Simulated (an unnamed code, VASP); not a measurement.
## One calculation of TiCo3, two programs

```
Ti Co
1.0
     3.57773    0.00000    0.00000
     0.00000    3.57773    0.00000
     0.00000    0.00000    4.29463
Ti Co
1 3
Direct
  0.00000 0.00000 0.50000
  0.50000 0.50000 0.76262
  0.50000 0.50000 0.23738
  0.00000 0.00000 0.00000
```

Alike in both runs: task single point; functional PBE; k mesh 6 × 6 × 4; occupations gaussian, width 0.1 eV; collinear spin.

```csv
,VASP,unnamed code
version,VASP 6.6.1,unnamed code
potentials or method,"VASP PAW PBE potentials, release 64 (Ti_sv, Co)","scalar-relativistic, plane waves, PAW"
plane-wave cutoff (eV),600,420
valence electrons in the cell,39,63
```

The unnamed code gave:

| Item | Value |
| --- | --- |
| gap on the k mesh at the Fermi level (eV) | none |
| pressure (GPa) | 0.9 |
| traceless stress, the component that is largest in VASP (GPa) | 41.52 |
| rms of the force components (eV/Å) | 0.659 |
| net moment per atom (μB) | 1.03 |
| size of the moment on the site where the two differ most (μB) | 0.25 |

**Question.** Estimate VASP's values.

**Answer.** gap on the k mesh at the Fermi level (eV): none; pressure (GPa): 0.3; traceless stress, the component that is largest in VASP (GPa): 40.54; rms of the force components (eV/Å): 0.626; net moment per atom (μB): 1.02; size of the moment on the site where the two differ most (μB): 0.33.

Site moments also hang on the region over which each program counts them. Atom by atom the forces differ by 0.033 eV/Å (rms over components). A gap of «none» marks a metal or a gap that the smearing closes. VASP's potentials hold 39 valence electrons a cell and the unnamed code's 63, so a difference there can come from the potentials and not from the codes.

The k mesh is coarse, so the values compare programs but aren't converged.

Cost of the runs:

|  | VASP | unnamed code |
| --- | --- | --- |
| wall time | not given | 11 s |
| run on | 1 core | 1 thread |
| processor | virtual AMD Turin | Intel Xeon Platinum 8488C (Sapphire Rapids) |
| launch command | `mpirun -np 1 vasp_std > vasp.out` | `dft run input.yaml --threads 1 --pin off --max-ram 2560MiB --backend cpu --events-out ev --progress --plain --runs-dir out` |

Each time is that of a single run on a shared host, so it is rough. A run may also have computed things that aren't shown. The unnamed code was a development build. These times show the scale of the cost.
